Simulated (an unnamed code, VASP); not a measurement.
## Two plane-wave programs on Al2GaN3

```
Al N Ga
1.0
    -1.44994    1.44994    6.16081
     1.44994   -1.44994    6.16081
     1.44994    1.44994   -6.16081
Al N Ga
2 3 1
Cartesian
  0.0000 0.0000 10.2557
  0.0000 0.0000 2.0659
  0.0000 0.0000 8.2475
  0.0000 0.0000 0.0000
  0.0000 0.0000 4.0741
  0.0000 0.0000 6.1608
```

Alike in both runs: task single point; functional r2SCAN; k mesh 12 × 12 × 12; no spin polarisation.

|  | VASP | unnamed code |
| --- | --- | --- |
| version | VASP 6.6.1 | unnamed code |
| potentials or method | VASP PAW PBE potentials, release 64 (Al, N, Ga_d) | plane waves, PAW |
| plane-wave cutoff (eV) | 520 | 500 |
| occupations | gaussian, width 0.01 eV | fixed |
| valence electrons in the cell | 34 | 34 |

The unnamed code gave:

- gap on the k mesh at the Fermi level (eV): 3.28
- pressure (GPa): 0.0
- rms of the force components (eV/Å): 0.001

**Question.** What did VASP give for the same quantities?

**Answer.** gap on the k mesh at the Fermi level (eV): 3.26; pressure (GPa): 0.1; rms of the force components (eV/Å): 0.014.

VASP's potentials were made for PBE, not for r2SCAN.

Run times:

- unnamed code: 17 s of wall time on 2 threads of an Arm Neoverse V2, started by `dft run input.yaml --threads 2 --pin off --max-ram 3686MiB --backend cpu --events-out ev --progress --plain --runs-dir out`.

Each time is that of a single run on a host shared with other jobs, which can slow it. A time includes anything else that the run computed. The unnamed code was a development build.
